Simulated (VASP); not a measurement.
The system is KBr.

```
CELL_PARAMETERS angstrom
3.79685 0.00000 0.00000
-1.89843 3.28817 0.00000
0.00000 0.00000 5.91120
ATOMIC_POSITIONS crystal
K 0.00000 0.00000 0.50000
Br 0.66667 0.33333 0.00000
```

The cell was generated, and may not be a known phase.

```yaml
Program: VASP 6.6.1
Task: relaxation of cell and atoms
Functional: PBE
Potentials_or_basis: VASP PAW PBE potentials, release 64 (K_sv, Br)
Cutoff: 500 eV
k_mesh: 4 × 4 × 3
Occupations: gaussian, width 0.15 eV
Spin: no spin polarisation
```

At the start: pressure -0.6 GPa; volume 36.90 Å³/atom.

How do energy, volume and symmetry change on relaxing?

Over 8 steps the energy falls by 662.9 meV/atom and the volume is 38.50 Å³/atom (+4.3 %); space group P-6m2 (No. 187, to 0.1 Å) before and after.

Step by step:
```tsv
step	energy change (eV)	largest force (eV/Å)	pressure (GPa)	volume (Å³)
1	0.0000	0.0000	-0.57	73.80
2	-0.9094	0.0000	-0.09	71.35
3	-1.1830	0.0000	0.90	68.96
4	-1.0699	0.0000	5.15	61.81
5	-1.2566	0.0000	2.41	65.98
6	-1.2539	0.0000	2.56	65.71
7	-1.3171	0.0000	0.77	71.92
8	-1.3257	0.0000	-0.19	77.00
```

Final structure:
```
K Br
1.0
     4.58687    0.00000    0.00000
    -2.29343    3.97234    0.00000
     0.00000    0.00000    4.22580
K Br
1 1
Direct
  0.00000 0.00000 0.50000
  0.66667 0.33333 0.00000
```

Caveat: the k points lie up to 0.50 Å⁻¹ apart in the final cell; a cell axis changed by over 15 % at a fixed basis, so the end point is rough.

The PBE cell relaxation behind this (2 atoms in its input) took 81 s of wall time on one MPI rank of Intel Xeon 6975P-C (Granite Rapids). Command: `mpirun -np 1 vasp_std > vasp.out`. The host was shared with other jobs.
